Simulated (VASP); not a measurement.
Here is a VASP 6.6.1 calculation.

INCAR

```
PREC = Accurate ; ENCUT = 520
EDIFF = 1E-6 ; ISMEAR = 0
SIGMA = 0.05 ; LREAL = F
LASPH = T ; NELM = 100
ALGO = Normal ; ISIF = 2
LWAVE = F ; LCHARG = T
GGA = PE ; LELF = T
LVHAR = T ; NBANDS = 18
```

File KPOINTS:

```
Automatic mesh
0
Gamma
  6 6 6
```

Contents of POSCAR:

```
AcS2
1.0
    0.0000000000      3.5234528831      3.5234528831
    3.5234528831      0.0000000000      3.5234528831
    3.5234528831      3.5234528831      0.0000000000
Ac S
1 2
Direct
    0.0000000000      0.0000000000      0.0000000000
    0.2500000000      0.2500000000      0.2500000000
    0.7500000000      0.7500000000      0.7500000000
```

Potentials or basis: VASP PAW PBE potentials, release 64 (Ac, S).

Run with:

```sh
$ cat potpaw_PBE.64/Ac/POTCAR potpaw_PBE.64/S/POTCAR > POTCAR
$ mpirun -np 1 vasp_std > vasp.out
```

Problem. Estimate the band gap on the k mesh.

Solution. Zero (an odd number of electrons rules out a gap without spin polarisation).

Problem. What does it give for the pressure?

Solution. -0.1 GPa.

Caveat: spin-orbit coupling is left out, which moves the levels of the heavy elements; an odd number of electrons without spin polarisation forces a metal; a magnetic or distorted state may lie lower.

Run time: the PBE single point behind this (3 atoms in its input) took 18 s of wall time on one MPI rank of Intel Xeon 6975P-C (Granite Rapids). The host was shared with other jobs.
